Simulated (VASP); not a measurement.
# In3Ga5P8 (P1) in VASP: a series of runs, part 2 of 2

VASP 6.6.1.

## 3. Single point, PBEsol

This run uses another cell than the first one, of 22.00 Å³/atom.

Contents of INCAR:

```
  PREC = Accurate
  ENCUT = 500
  EDIFF = 1E-6
  ISMEAR = -1
  SIGMA = 0.05
  LREAL = Auto
  LASPH = T
  NELM = 120
  ALGO = Normal
  ISIF = 2
  LWAVE = F
  LCHARG = T
  GGA = PS
  LELF = T
  LVHAR = T
  ISYM = -1
  NBANDS = 486
  GGA_COMPAT = F
  KPAR = 1
```

Contents of KPOINTS:

```
explicit points
1
Reciprocal
  0.25000000   0.25000000   0.25000000 1
```

Contents of POSCAR:

```
In3Ga5P8
1.0
   11.8602350000      0.0000000000      0.0000000000
    0.0000000000     13.6950210000      0.0000000000
    0.0000000000      0.0000000000     13.0057700000
Ga In P
30 18 48
Direct
    0.0003920000      0.1642910000      0.0019940000
    0.0007460000      0.1660800000      0.5002660000
    0.1671270000      0.4144410000      0.0045920000
    0.1642210000      0.4155100000      0.4961240000
    0.6658860000      0.1645890000      0.0009410000
    0.5009580000      0.4192020000      0.9985270000
    0.3326960000      0.6674370000      0.0006930000
    0.1638440000      0.9176530000      0.9974450000
    0.8326830000      0.4157130000      0.5002730000
    0.6673500000      0.6664780000      0.0016440000
    0.6685020000      0.6692380000      0.4986210000
    0.4993090000      0.9183720000      0.9977570000
    0.8359730000      0.9155610000      0.5023460000
    0.1669270000      0.0830620000      0.2533810000
    0.1658090000      0.0818910000      0.7478700000
    0.0026190000      0.3331660000      0.2506410000
    0.0033610000      0.3340910000      0.7500780000
    0.4964040000      0.0841050000      0.2494500000
    0.5008970000      0.0862980000      0.7511180000
    0.3367780000      0.3341520000      0.2495380000
    0.3341950000      0.3356010000      0.7508910000
    0.1673290000      0.5820610000      0.2507720000
    0.1676630000      0.5821430000      0.7515250000
    0.0017260000      0.8326220000      0.2482550000
    0.8322940000      0.0830360000      0.2515510000
    0.8350860000      0.0835450000      0.7544320000
    0.5012660000      0.5817230000      0.2514880000
    0.5007060000      0.5825760000      0.7512280000
    0.3286670000      0.8336760000      0.7492830000
    0.6684100000      0.8331910000      0.2488710000
    0.3338140000      0.1682140000      0.0017920000
    0.3371660000      0.1691260000      0.5015840000
    0.0008280000      0.6670170000      0.9990170000
    0.9991880000      0.6655810000      0.4983360000
    0.6658750000      0.1688690000      0.5042520000
    0.5004850000      0.4159960000      0.4996510000
    0.3294020000      0.6643370000      0.4983240000
    0.1656170000      0.9170670000      0.4984380000
    0.8317470000      0.4180470000      0.9987460000
    0.5015490000      0.9172090000      0.4982530000
    0.8328490000      0.9140940000      0.0027890000
    0.9985090000      0.8344440000      0.7501750000
    0.6678710000      0.3329650000      0.2511580000
    0.6677780000      0.3359120000      0.7497260000
    0.3295530000      0.8345300000      0.2521710000
    0.8326960000      0.5873820000      0.2486860000
    0.8331920000      0.5827170000      0.7512310000
    0.6641690000      0.8328860000      0.7497120000
    0.0008410000      0.1705220000      0.1863500000
    0.9997240000      0.1644130000      0.6865300000
    0.3342390000      0.1687830000      0.1886200000
    0.3352060000      0.1671060000      0.6864690000
    0.1698760000      0.4186780000      0.1875940000
    0.1660750000      0.4160480000      0.6853630000
    0.0003690000      0.6652360000      0.1847460000
    0.9989070000      0.6665640000      0.6868790000
    0.6643620000      0.1641780000      0.1878700000
    0.6640090000      0.1655450000      0.6881150000
    0.4997530000      0.4194640000      0.1885090000
    0.5002660000      0.4191570000      0.6880350000
    0.3341520000      0.6651850000      0.1901540000
    0.3355550000      0.6674940000      0.6844750000
    0.1652370000      0.9164840000      0.1874890000
    0.1658940000      0.9144400000      0.6858950000
    0.8372040000      0.4146210000      0.1870780000
    0.8317110000      0.4174570000      0.6883040000
    0.6664370000      0.6671200000      0.1852950000
    0.6701310000      0.6649430000      0.6852220000
    0.4990410000      0.9172680000      0.1860750000
    0.4994650000      0.9170150000      0.6885470000
    0.8358150000      0.9168870000      0.1854070000
    0.8302820000      0.9159190000      0.6865310000
    0.1656770000      0.0830870000      0.4362910000
    0.1651680000      0.0811120000      0.9359860000
    0.0008980000      0.3333810000      0.4358530000
    0.9981390000      0.3355750000      0.9399900000
    0.5019610000      0.0834720000      0.4368570000
    0.4992910000      0.0855150000      0.9355940000
    0.3339130000      0.3357050000      0.4347690000
    0.3354930000      0.3334690000      0.9349910000
    0.1660750000      0.5828500000      0.4349840000
    0.1676650000      0.5809050000      0.9383940000
    0.0009380000      0.8319000000      0.4359530000
    0.0020080000      0.8323130000      0.9368280000
    0.8336670000      0.0858760000      0.4358060000
    0.8337730000      0.0849950000      0.9369230000
    0.6682930000      0.3314540000      0.4391930000
    0.6689750000      0.3327010000      0.9378070000
    0.5005380000      0.5843670000      0.4362170000
    0.5012290000      0.5828100000      0.9373340000
    0.3305440000      0.8335280000      0.4371950000
    0.3316890000      0.8324830000      0.9375470000
    0.8324460000      0.5836800000      0.4380890000
    0.8304380000      0.5822110000      0.9352370000
    0.6661810000      0.8329700000      0.4396890000
    0.6662460000      0.8325420000      0.9375930000
```

Potentials or basis: VASP PAW PBE potentials, release 64 (Ga_d, In_d, P).

Started as:

```sh
cat potpaw_PBE.64/Ga_d/POTCAR potpaw_PBE.64/In_d/POTCAR potpaw_PBE.64/P/POTCAR > POTCAR
mpirun -np 4 vasp_std > vasp.out
```

OUTCAR:

```text
PREC = Accurate
   ENCUT = 500
   EDIFF = 1E-6
   ISMEAR = -1
   LREAL = Auto
   LASPH = T
   NELM = 120
   ISIF = 2
   GGA = PS
   ISYM = -1

 ion  position               nearest neighbor table
   1  0.000  0.164  0.002-  49 2.40  86 2.41  74 2.42  76 2.48
   2  0.001  0.166  0.500-  73 2.41  85 2.42  50 2.42  75 2.44
   3  0.167  0.414  0.005-  53 2.38  76 2.43  82 2.44  80 2.46
   4  0.164  0.416  0.496-  75 2.37  79 2.43  81 2.43  54 2.46
   5  0.666  0.165  0.001-  78 2.41  86 2.42  57 2.43  88 2.44
   6  0.501  0.419  0.999-  90 2.38  80 2.43  88 2.45  59 2.47
[... 28 lines left out ...]
                            42 3.97
  34  0.999  0.666  0.498-  93 2.40  83 2.42  81 2.42  56 2.45  37 3.92  46 3.95  38 3.97  47 4.00
                            42 4.01
  35  0.666  0.169  0.504-  87 2.38  58 2.39  77 2.43  85 2.46  32 3.90  36 3.91  44 3.93  40 3.96
                            43 3.99
  36  0.500  0.416  0.500-  79 2.41  87 2.43  89 2.45  60 2.45  32 3.90  35 3.91  43 3.96  37 3.96
                            44 3.96
  37  0.329  0.664  0.498-  81 2.38  62 2.42  89 2.44  91 2.45  34 3.92  45 3.96  36 3.96  38 3.97
                            40 4.02
  38  0.166  0.917  0.498-  91 2.40  73 2.41  83 2.42  64 2.44  45 3.91  37 3.97  34 3.97  40 3.98
                            42 3.99  32 4.01
  39  0.832  0.418  0.999-  88 2.39  94 2.40  76 2.40  65 2.45  47 3.93  44 3.94  33 3.96  43 3.99
                            46 3.99
  40  0.502  0.917  0.498-  95 2.39  77 2.41  91 2.46  70 2.48  35 3.96  45 3.96  32 3.96  48 3.97
                            38 3.98  37 4.02
  41  0.833  0.914  0.003-  71 2.38  96 2.42  84 2.45  86 2.49  33 3.93  42 3.98  48 4.01
  42  0.999  0.834  0.750-  64 2.42  84 2.43  72 2.43  56 2.44  48 3.97  47 3.97  33 3.97  41 3.98
                            38 3.99  34 4.01
  43  0.668  0.333  0.251-  65 2.45  87 2.45  57 2.45  59 2.46  36 3.96  35 3.99  39 3.99  46 4.00

  44  0.668  0.336  0.750-  66 2.38  60 2.43  88 2.45  58 2.47  47 3.91  35 3.93  39 3.94  36 3.96

  45  0.330  0.835  0.252-  63 2.40  91 2.41  61 2.46  69 2.46  38 3.91  37 3.96  40 3.96
  46  0.833  0.587  0.249-  67 2.40  55 2.40  93 2.46  65 2.50  34 3.95  33 3.96  39 3.99  43 4.00

  47  0.833  0.583  0.751-  94 2.39  68 2.40  66 2.41  56 2.43  44 3.91  39 3.93  33 3.96  42 3.97
                            48 3.97  34 4.00
  48  0.664  0.833  0.750-  70 2.40  72 2.42  96 2.44  68 2.45  42 3.97  40 3.97  47 3.97  41 4.01
[... 47 lines left out ...]
  95  0.666  0.833  0.440-  11 2.37  40 2.39  13 2.45  30 2.48
  96  0.666  0.833  0.938-  10 2.42  41 2.42  12 2.43  48 2.44

IMPORTANT INFORMATION: All symmetrisations will be switched off!
NOSYMM: (Re-)initialisation of all symmetry stuff for point group C_1.

----------------------------------------------------------------------------------------

                                     Primitive cell

  volume of cell :    2112.4774

  direct lattice vectors                    reciprocal lattice vectors
    11.860235000  0.000000000  0.000000000     0.084315361  0.000000000  0.000000000
     0.000000000 13.695021000  0.000000000     0.000000000  0.073019238  0.000000000
     0.000000000  0.000000000 13.005770000     0.000000000  0.000000000  0.076888950

  length of vectors
    11.860235000 13.695021000 13.005770000     0.084315361  0.073019238  0.076888950

  position of ions in fractional coordinates (direct lattice)
     0.000392000  0.164291000  0.001994000
     0.000746000  0.166080000  0.500266000
     0.167127000  0.414441000  0.004592000
     0.164221000  0.415510000  0.496124000
     0.665886000  0.164589000  0.000941000
     0.500958000  0.419202000  0.998527000
[... 88 lines left out ...]
     0.666181000  0.832970000  0.439689000
[... 118 lines left out ...]
   NGX,Y,Z   is equivalent  to a cutoff of  12.62, 12.14, 12.27 a.u.
   NGXF,Y,Z  is equivalent  to a cutoff of  25.23, 24.28, 24.54 a.u.
 SYSTEM =  unknown system
   PREC   = accura    normal or accurate (medium, high low for compatibility)
   ISTART =      0    job   : 0-new  1-cont  2-samecut
   ICHARG =      2    charge: 1-file 2-atom 10-const
   ISPIN  =      1    spin polarized calculation?
   LNONCOLLINEAR =      F non collinear calculations
   LSORBIT =      F    spin-orbit coupling
   LASPH  =      T    aspherical Exc in radial PAW
   ENCUT  =  500.0 eV  36.75 Ry    6.06 a.u.  21.62 24.97 23.71*2*pi/ulx,y,z
   NELM   =    120;   NELMIN=  2; NELMDL= -5     # of ELM steps
   EDIFF  = 0.1E-05   stopping-criterion for ELM
   LREAL  =      T    real-space projection
   EDIFFG = 0.1E-04   stopping-criterion for IOM
   NSW    =      0    number of steps for IOM
   IBRION =     -1    ionic relax: 0-MD 1-quasi-New 2-CG
   NFREE  =      0    steps in history (QN), initial steepest desc. (CG)
   ISIF   =      2    stress and relaxation
   ISYM   =     -1    0-nonsym 1-usesym 2-fastsym
   POTIM  = 0.5000    time-step for ionic-motion
   TEBEG  =    0.0;   TEEND  =   0.0 temperature during run
   PSTRESS=    0.0 pullay stress
   NELECT =     864.0000    total number of electrons
   NUPDOWN=      -1.0000    fix difference up-down
   EMIN   =  10.00;   EMAX   =-10.00  energy-range for DOS
   EFERMI =   0.00;   METHOD = LEGACY
   ISMEAR =    -1;   SIGMA  =   0.05  broadening in eV -4-tet -1-fermi 0-gaus
   EFERMI_NEDOS =   21; number of points for ismear=-14 and -15
   IALGO  =     38    algorithm
   IMIX   =      4    mixing-type and parameters
     AMIX     =   0.40;   BMIX     =  1.00
     AMIX_MAG =   1.60;   BMIX_MAG =  1.00
  volume/ion in A,a.u.               =      22.00       148.50
  Fermi-wavevector in a.u.,A,eV,Ry     =   1.215203  2.296400 20.091962  1.476718
  Thomas-Fermi vector in A             =   2.350597
   LORBIT       =      0    0 simple, 1 ext, 2 COOP (PROOUT), +10 PAW based schemes
   GGA     = PS    functional components
   LHFCALC =     F    Hartree Fock is set to
   AEXX    =    0.0000 exact exchange contribution
   IVDW    =     0    specifies the selected vdW correction
   LEPSILON=     F    determine dielectric tensor
   LRPA    =     F    only Hartree local field effects (RPA)
 non-spin polarized calculation
  energy-cutoff  :      500.00
  volume of cell :     2112.48
 maximum number of plane-waves:     53624
 NGX is ok and might be reduce to    90

 number of electron     864.0000051 magnetization

 Free energy of the ion-electron system (eV)
  ---------------------------------------------------
  ext. energy  EPLUGINS =         0.00000000
  ---------------------------------------------------
  free energy    TOTEN  =      -454.94484137 eV

  energy without entropy =     -454.94484089  energy(sigma->0) =     -454.94484113

 E-fermi :   5.5510     XC(G=0):  -9.8077

 val. band max:        4.7615572966   @ k =   0.2500   0.2500   0.2500
 cond. band min:       6.3460521373   @ k =   0.2500   0.2500   0.2500
 fundamental gap:      1.5844948407
 Fermi energy:         5.5510094117

 k-point     1 :       0.2500    0.2500    0.2500
  band No.  band energies     occupation
      1      -9.7866      2.00000
      2      -9.7837      2.00000
      3      -9.7808      2.00000
      4      -9.7789      2.00000
      5      -9.7761      2.00000
      6      -9.7749      2.00000
[... 436 lines left out ...]
    443       6.9657      0.00000
    444       6.9765      0.00000
 [bands above 444 left out]

------------------------ aborting loop because EDIFF is reached ----------------------------------------

  FORCE on cell =-STRESS in cart. coord.  units (eV):
  Direction    XX          YY          ZZ          XY          YZ          ZX
  --------------------------------------------------------------------------------------
  -------------------------------------------------------------------------------------
  Total       10.7528407     10.1309036     17.0377566      0.9015409     -1.9126850      0.8690205
  in kB        8.1553336      7.6836345     12.9220353      0.6837604     -1.4506478      0.6590958
  external PRESSURE =       9.5870011 kB  Pullay stress =       0.0000000 kB

 VOLUME and BASIS-vectors are now :
 -----------------------------------------------------------------------------
  energy-cutoff  :      500.00
  volume of cell :     2112.48
      direct lattice vectors                 reciprocal lattice vectors
    11.860235000  0.000000000  0.000000000     0.084315361  0.000000000  0.000000000
     0.000000000 13.695021000  0.000000000     0.000000000  0.073019238  0.000000000
     0.000000000  0.000000000 13.005770000     0.000000000  0.000000000  0.076888950

 POSITION                                       TOTAL-FORCE (eV/Angst)
 -----------------------------------------------------------------------------------
      0.00465      2.24997      0.02593         0.022370      0.385601     -0.279039
      0.00885      2.27447      6.50634        -0.039182      0.020384     -0.202977
      1.98217      5.67578      0.05972         0.123581      0.100687     -0.516500
      1.94770      5.69042      6.45247         0.259216      0.155863      0.161290
      7.89756      2.25405      0.01224         0.074361      0.204410     -0.050894
      5.94148      5.74098     12.98661         0.069671     -0.304796      0.123205
[... 88 lines left out ...]
      7.90106     11.40754      5.71849         1.615760     -0.579682     -0.960478
      7.90183     11.40168     12.19412        -1.227275     -0.671634      0.842678
 -----------------------------------------------------------------------------------
    total drift:                               -0.004860      0.005699      0.050574

  FREE ENERGIE OF THE ION-ELECTRON SYSTEM (eV)
  ---------------------------------------------------
  free  energy   TOTEN  =      -454.9448413749 eV

  energy  without entropy=     -454.9448408934  energy(sigma->0) =     -454.94484113
```

It took 16 min on 4 MPI ranks of Intel Xeon Platinum 8488C (Sapphire Rapids), shared host; peak memory 0.72 GiB.

Results:

```
Free energy            : -454.9448 eV
Pressure               : 1.0 GPa
Largest force          : 2.409 eV/Å
Band gap on the k mesh : 1.58 eV
```

Forces on the atoms (eV/Å):
```
Ga   0.022  0.386 -0.279
Ga  -0.039  0.020 -0.203
Ga   0.124  0.101 -0.516
Ga   0.259  0.156  0.161
Ga   0.074  0.204 -0.051
Ga   0.070 -0.305  0.123
Ga   0.088 -0.248  0.121
Ga   0.252 -0.182  0.275
Ga   0.123  0.158  0.041
Ga  -0.146  0.043 -0.303
Ga  -0.162 -0.379  0.087
Ga   0.030 -0.096  0.084
Ga  -0.087  0.246 -0.452
Ga  -0.212  0.147 -0.397
Ga   0.157 -0.026  0.073
Ga   0.042  0.241 -0.168
Ga  -0.326 -0.149  0.140
Ga   0.288 -0.211  0.072
Ga  -0.195 -0.422 -0.095
Ga  -0.230  0.162  0.018
Ga  -0.083 -0.112 -0.225
Ga   0.013  0.211 -0.214
Ga   0.026  0.167 -0.155
Ga  -0.203 -0.044  0.086
Ga   0.155  0.091 -0.236
Ga  -0.297 -0.065 -0.505
Ga  -0.131  0.353 -0.054
Ga   0.037  0.324 -0.163
Ga   0.442 -0.066  0.089
Ga  -0.122  0.191  0.109
In  -0.326 -0.208 -0.159
In  -0.465 -0.177 -0.528
In  -0.102 -0.399 -0.215
In   0.096 -0.026  0.306
In   0.300 -0.640 -0.329
In   0.166  0.391  0.107
In   0.569  0.298 -0.047
In  -0.063  0.083  0.170
In   0.074 -0.100  0.563
In  -0.520 -0.103  0.443
In   0.188  0.400 -0.729
In  -0.069 -0.132 -0.030
In   0.014 -0.022 -0.155
In  -0.411 -0.595  0.265
In   0.458 -0.255 -0.356
In   0.043 -0.801  0.331
In   0.208  0.081 -0.263
In  -0.067 -0.336  0.136
P    0.000 -0.605  0.273
P    0.049  0.297  0.086
P   -0.240 -0.135  1.359
P   -0.208  0.117  1.817
P   -0.112 -0.406  0.249
P    0.230  0.104 -0.086
P    1.459  0.856  1.203
P    1.437 -0.643  0.448
P    0.111 -1.073 -0.473
P    0.461 -0.967  1.435
P   -0.748  0.256 -0.733
P   -1.242  0.441  0.739
P    0.004 -1.065 -0.678
P   -0.177 -0.150  1.819
P   -1.200  0.992 -0.801
P    1.092  0.965  0.852
P    0.919 -0.106  0.585
P    1.846 -0.876 -1.277
P   -1.389  0.701 -0.294
P   -1.657 -0.355 -0.885
P    1.040  0.562 -0.359
P   -1.529  0.882  0.627
P   -0.064 -0.027  2.176
P    0.292  1.569 -0.701
P   -0.682  1.096 -0.515
P   -0.830 -0.214 -0.399
P   -0.261 -0.148  0.171
P    1.648 -1.141 -0.790
P   -0.112  0.148 -1.559
P    1.200 -0.888 -0.297
P   -1.317  0.421 -0.805
P   -0.209  1.471 -0.091
P   -0.385 -1.649 -0.910
P    1.107 -0.645 -0.471
P   -1.363  0.731 -1.003
P    0.742  0.930  0.436
P    0.983 -0.941 -0.073
P   -0.071  0.746 -0.018
P    1.017  1.128  0.183
P   -1.694 -0.864  0.845
P    1.218  0.643 -0.721
P   -0.114  0.328  0.047
P    0.457 -0.132  0.286
P   -0.010  0.200 -0.081
P   -1.324 -0.885  0.555
P   -0.822  1.226  0.973
P    1.616 -0.580 -0.960
P   -1.227 -0.672  0.843
```

Stress tensor (GPa, compression positive):
```
 0.82  0.07  0.07
 0.07  0.77 -0.15
 0.07 -0.15  1.29
```

Caveat: the PAW data sets were made with another functional, which shifts forces and pressure a little; spin-orbit coupling is left out, which moves the levels of the heavy elements; a shifted mesh leaves out Γ, where band edges can lie.
